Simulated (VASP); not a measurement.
# CdSe (P6_3mc) in VASP: further runs, part 2 of 2

VASP 6.6.1. The steps go on from the part before.

## 3. Relaxation of shape and atoms at fixed volume, PBE (28.57 Å³/atom)

This run uses another cell than the first one, of 28.57 Å³/atom.

INCAR

```
SYSTEM = CdSe
ALGO     = Normal         ! electronic algorithm
EDIFF    = 1E-6           ! SCF threshold, eV
EDIFFG   = -0.01          ! ionic threshold
ENCUT    = 600            ! plane-wave cutoff, eV
GGA      = PE             ! functional
IBRION   = 2              ! ionic algorithm
ISIF     = 4              ! what is computed and relaxed
ISMEAR   = 0              ! smearing method
LASPH    = .TRUE.         ! aspherical terms in the spheres
LCHARG   = .FALSE.        ! write CHGCAR
LREAL    = .FALSE.        ! projectors in reciprocal space
LWAVE    = .FALSE.        ! write WAVECAR
NELM     = 100            ! most SCF steps
NSW      = 60             ! ionic steps
PREC     = Accurate       ! precision mode
SIGMA    = 0.05           ! smearing width, eV
```

KPOINTS

```
k-points
0
G
  10 10 6
  0 0 0
```

POSCAR

```
CdSe
1.0
    4.3241076660      0.0000000000      0.0000000000
   -2.1620538330      3.7447870875      0.0000000000
    0.0000000000      0.0000000000      7.0577254925
Cd Se
2 2
Direct
    0.6666666667      0.3333333333     -0.0003929495
    0.3333333333      0.6666666667      0.4996070505
    0.6666666667      0.3333333333      0.3753929495
    0.3333333333      0.6666666667      0.8753929495
```

Potentials or basis: VASP PAW PBE potentials, release 64 (Cd, Se).

Started as:

```
$ cat potpaw_PBE.64/Cd/POTCAR potpaw_PBE.64/Se/POTCAR > POTCAR
$ mpirun -np 1 vasp_std > vasp.out
```

OUTCAR:

```text
SYSTEM = CdSe
   EDIFF = 1E-6
   EDIFFG = -0.01
   ENCUT = 600
   GGA = PE
   IBRION = 2
   ISIF = 4
   ISMEAR = 0
   LASPH = .TRUE.
   LREAL = .FALSE.
   NELM = 100
   NSW = 60
   PREC = Accurate

 ion  position               nearest neighbor table
   1  0.667  0.333  1.000-   4 2.65   4 2.65   4 2.65   3 2.65
   2  0.333  0.667  0.500-   3 2.65   3 2.65   3 2.65   4 2.65
   3  0.667  0.333  0.375-   2 2.65   2 2.65   2 2.65   1 2.65
   4  0.333  0.667  0.875-   1 2.65   1 2.65   1 2.65   2 2.65

  LATTYP: Found a hexagonal cell.
 ALAT       =     4.3241076660
 C/A-ratio  =     1.6321807961

  Lattice vectors:

 A1 = (   4.3241076660,   0.0000000000,   0.0000000000)
 A2 = (  -2.1620538330,   3.7447870875,   0.0000000000)
 A3 = (   0.0000000000,   0.0000000000,   7.0577254925)

Analysis of symmetry for initial positions (statically):
=====================================================================
 Subroutine PRICEL returns:
 Original cell was already a primitive cell.

 Routine SETGRP: Setting up the symmetry group for a
 hexagonal supercell.

 Subroutine GETGRP returns: Found 12 space group operations
 (whereof  6 operations were pure point group operations)
 out of a pool of 24 trial point group operations.

The static configuration has the point symmetry C_3v.
 The point group associated with its full space group is C_6v.

Analysis of symmetry for dynamics (positions and initial velocities):
=====================================================================
 Subroutine PRICEL returns:
 Original cell was already a primitive cell.

 Routine SETGRP: Setting up the symmetry group for a
 hexagonal supercell.

[... 125 lines left out ...]
   EFERMI_NEDOS =   21; number of points for ismear=-14 and -15
   IALGO  =     38    algorithm
   IMIX   =      4    mixing-type and parameters
     AMIX     =   0.40;   BMIX     =  1.00
     AMIX_MAG =   1.60;   BMIX_MAG =  1.00
  volume/ion in A,a.u.               =      28.57       192.81
  Fermi-wavevector in a.u.,A,eV,Ry     =   1.113900  2.104966 16.881744  1.240773
  Thomas-Fermi vector in A             =   2.250490
   LORBIT       =      0    0 simple, 1 ext, 2 COOP (PROOUT), +10 PAW based schemes
   GGA     = PE    functional components
   LHFCALC =     F    Hartree Fock is set to
   AEXX    =    0.0000 exact exchange contribution
   IVDW    =     0    specifies the selected vdW correction
   LEPSILON=     F    determine dielectric tensor
   LRPA    =     F    only Hartree local field effects (RPA)
 conjugate gradient relaxation of ions
 non-spin polarized calculation
 Gauss-broadening in eV      SIGMA  =   0.05
  energy-cutoff  :      600.00
  volume of cell :      114.28
 maximum number of plane-waves:      3837
 NGX is ok and might be reduce to    36

 number of electron      35.9999994 magnetization

 Free energy of the ion-electron system (eV)
  ---------------------------------------------------
  ext. energy  EPLUGINS =         0.00000000
  ---------------------------------------------------
  free energy    TOTEN  =       -10.95832574 eV

  energy without entropy =      -10.95832574  energy(sigma->0) =      -10.95832574

 E-fermi :   1.0630     XC(G=0):  -8.8090

 val. band max:        0.8228315482   @ k =   0.0000   0.0000   0.0000
 cond. band min:       1.4544881142   @ k =   0.0000   0.0000   0.0000
 fundamental gap:      0.6316565660
 Fermi energy:         1.0630131983

 k-point     1 :       0.0000    0.0000    0.0000
  band No.  band energies     occupation
      1     -11.6915      2.00000
      2     -11.3281      2.00000
      3      -7.0540      2.00000
      4      -7.0482      2.00000
      5      -7.0482      2.00000
      6      -6.9834      2.00000
[... 589 lines left out ...]
     21       5.8501      0.00000
     22       6.3753      0.00000

 [... further k-points ...]

------------------------ aborting loop because EDIFF is reached ----------------------------------------

  FORCE on cell =-STRESS in cart. coord.  units (eV):
  Direction    XX          YY          ZZ          XY          YZ          ZX
  --------------------------------------------------------------------------------------
  -------------------------------------------------------------------------------------
  Total        1.6013497      1.6013497      1.6041318      0.0000000     -0.0000000      0.0000000
  in kB       22.4495882     22.4495882     22.4885905      0.0000000     -0.0000000      0.0000000
  external PRESSURE =      22.4625889 kB  Pullay stress =       0.0000000 kB

 VOLUME and BASIS-vectors are now :
 -----------------------------------------------------------------------------
  energy-cutoff  :      600.00
  volume of cell :      114.28
      direct lattice vectors                 reciprocal lattice vectors
     4.324107666  0.000000000  0.000000000     0.231261587  0.133518939  0.000000000
    -2.162053833  3.744787087  0.000000000     0.000000000  0.267037879  0.000000000
     0.000000000  0.000000000  7.057725493     0.000000000  0.000000000  0.141688707

 POSITION                                       TOTAL-FORCE (eV/Angst)
 -----------------------------------------------------------------------------------
      2.16205      1.24826      7.05495        -0.000000      0.000000      0.005313
     -0.00000      2.49652      3.52609         0.000000     -0.000000      0.005313
      2.16205      1.24826      2.64942        -0.000000     -0.000000     -0.005313
     -0.00000      2.49652      6.17828         0.000000      0.000000     -0.005313
 -----------------------------------------------------------------------------------
    total drift:                                0.000000     -0.000000     -0.000868

  FREE ENERGIE OF THE ION-ELECTRON SYSTEM (eV)
  ---------------------------------------------------
  free  energy   TOTEN  =       -10.9583257364 eV

  energy  without entropy=      -10.9583257364  energy(sigma->0) =      -10.95832574

 reached required accuracy - stopping structural energy minimisation
```

OSZICAR:

```text
N       E                     dE             d eps       ncg     rms          rms(c)
DAV:   1     0.264948140417E+03    0.26495E+03   -0.18656E+04  2464   0.165E+03
DAV:   2     0.318027904916E+01   -0.26177E+03   -0.25559E+03  2740   0.368E+02
DAV:   3    -0.115720322036E+02   -0.14752E+02   -0.14651E+02  2950   0.860E+01
DAV:   4    -0.117115163474E+02   -0.13948E+00   -0.13943E+00  2746   0.825E+00
DAV:   5    -0.117126504090E+02   -0.11341E-02   -0.11340E-02  2998   0.689E-01    0.851E+00
DAV:   6    -0.109916888717E+02    0.72096E+00   -0.16442E+00  2972   0.128E+01    0.669E+00
DAV:   7    -0.109600291134E+02    0.31660E-01   -0.59649E-01  2728   0.430E+00    0.262E+00
DAV:   8    -0.109583158885E+02    0.17132E-02   -0.68252E-02  2620   0.293E+00    0.375E-01
DAV:   9    -0.109581287493E+02    0.18714E-03   -0.10370E-02  2854   0.132E+00    0.132E-01
DAV:  10    -0.109582299252E+02   -0.10118E-03   -0.10896E-03  2668   0.411E-01    0.770E-02
DAV:  11    -0.109583461270E+02   -0.11620E-03   -0.29408E-04  2668   0.121E-01    0.220E-02
DAV:  12    -0.109583231245E+02    0.23003E-04   -0.14828E-04  3058   0.132E-01    0.942E-03
DAV:  13    -0.109583260382E+02   -0.29137E-05   -0.18181E-05  2572   0.335E-02    0.736E-03
DAV:  14    -0.109583257364E+02    0.30177E-06   -0.20215E-06  2556   0.933E-03
   1 F= -.10958326E+02 E0= -.10958326E+02  d E =-.109583E+02
```

CONTCAR:

```text
CdSe
   1.00000000000000
     4.3241076659999997    0.0000000000000000    0.0000000000000000
    -2.1620538329999999    3.7447870874999998    0.0000000000000000
     0.0000000000000000    0.0000000000000000    7.0577254925000004
  Cd              Se
     2     2
Direct
     0.6666666667000030    0.3333333332999970    0.9996070505000034
     0.3333333332999970    0.6666666667000030    0.4996070505000034
     0.6666666667000030    0.3333333332999970    0.3753929494999966
     0.3333333332999970    0.6666666667000030    0.8753929494999966

  0.00000000E+00  0.00000000E+00  0.00000000E+00
  0.00000000E+00  0.00000000E+00  0.00000000E+00
  0.00000000E+00  0.00000000E+00  0.00000000E+00
  0.00000000E+00  0.00000000E+00  0.00000000E+00
```

Run time: 72 s. Hardware: 1 thread of Intel Xeon 6975P-C (Granite Rapids), shared host; peak memory 0.35 GiB.

Results:

```
Free energy                  : -10.9583 eV
Pressure after relaxing      : 2.2 GPa
Largest force after relaxing : 0.005 eV/Å
Band gap on the k mesh       : 0.63 eV
```

Forces on the atoms (eV/Å):
```
Cd   0.000  0.000  0.005
Cd   0.000  0.000  0.005
Se   0.000  0.000 -0.005
Se   0.000  0.000 -0.005
```

Final structure:
```xyz
4
Lattice="4.3241 0.0000 0.0000 -2.1621 3.7448 0.0000 0.0000 0.0000 7.0577" Properties=species:S:1:pos:R:3 pbc="T T T"
Cd    2.1621    1.2483    7.0550
Cd    0.0000    2.4965    3.5261
Se    2.1621    1.2483    2.6494
Se    0.0000    2.4965    6.1783
```

Levels at points of the mesh, in eV from the valence-band top:
```csv
k point,band 14,band 15,band 16,band 17,band 18,band 19,band 20,band 21,band 22
"(0.00, 0.00, 0.00)",-0.74,-0.74,-0.05,0.00,0.00,0.63,2.19,5.86,5.86
"(0.50, 0.00, 0.00)",-3.58,-2.59,-1.81,-1.30,-0.74,3.18,3.33,4.77,6.09
"(0.00, 0.00, 0.50)",-2.63,-0.39,-0.39,-0.39,-0.39,2.34,2.34,5.83,5.83
"(0.50, 0.00, 0.50)",-4.14,-1.33,-1.33,-1.31,-1.31,2.93,2.93,4.85,4.85
```

Caveat: the relaxation stopped at its first step, so nothing moved; semilocal functionals underestimate gaps, and a narrow one can read as zero.
